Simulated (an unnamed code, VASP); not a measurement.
**NbAl2 in VASP and in the unnamed code**

```
Al Nb
1.0
    -3.03552    3.03552    2.52677
     3.03552   -3.03552    2.52677
     3.03552    3.03552   -2.52677
Al Nb
4 2
Direct
  0.66700 0.16700 0.83400
  0.16700 0.33300 0.50000
  0.33300 0.83300 0.16600
  0.83300 0.66700 0.50000
  0.25000 0.25000 0.00000
  0.75000 0.75000 0.00000
```

Alike in both runs: task relaxation of cell and atoms; functional PBE; k mesh 4 × 4 × 4; occupations gaussian, width 0.1 eV; no spin polarisation.

```csv
,VASP,unnamed code
version,VASP 6.6.1,unnamed code
potentials or method,"VASP PAW PBE potentials, release 64 (Al, Nb_sv), cutoff 600 eV","scalar-relativistic, plane waves, PAW"
valence electrons in the cell,38,38
```

The unnamed code gave:

| Item | Value |
| --- | --- |
| gap on the k mesh at the Fermi level, each at its own relaxed structure (eV) | none |
| relaxed volume (Å³/atom) | 21.29 |
| relaxed cell length with the largest relative difference (Å) | 5.534 |

Question: Estimate VASP's values.

Answer: gap on the k mesh at the Fermi level, each at its own relaxed structure (eV): none; relaxed volume (Å³/atom): 19.41; relaxed cell length with the largest relative difference (Å): 5.451.

A gap of «none» marks a metal or a gap that the smearing closes. One of these differences is far larger than is usual between the two programs; its cause wasn't traced.

The k mesh is coarse, so the values compare programs but aren't converged. Noted on VASP's run: the volume moved by over 15 %.

How long it took:

|  | VASP | unnamed code |
| --- | --- | --- |
| wall time | not given | 12 s |
| run on | 1 core | 1 thread |
| processor | Intel Xeon 8259CL | Intel Xeon 6975P-C (Granite Rapids) |
| launch command | `mpirun -np 1 vasp_std > vasp.out` | `dft run input.yaml --threads 1 --pin off --max-ram 2560MiB --backend cpu --events-out ev --progress --plain --runs-dir out` |

Each run was timed once on a shared host, so it is rough. The unnamed code's time covers its whole relaxation, of 9 steps. The unnamed code was a development build. These times show the scale of the cost.
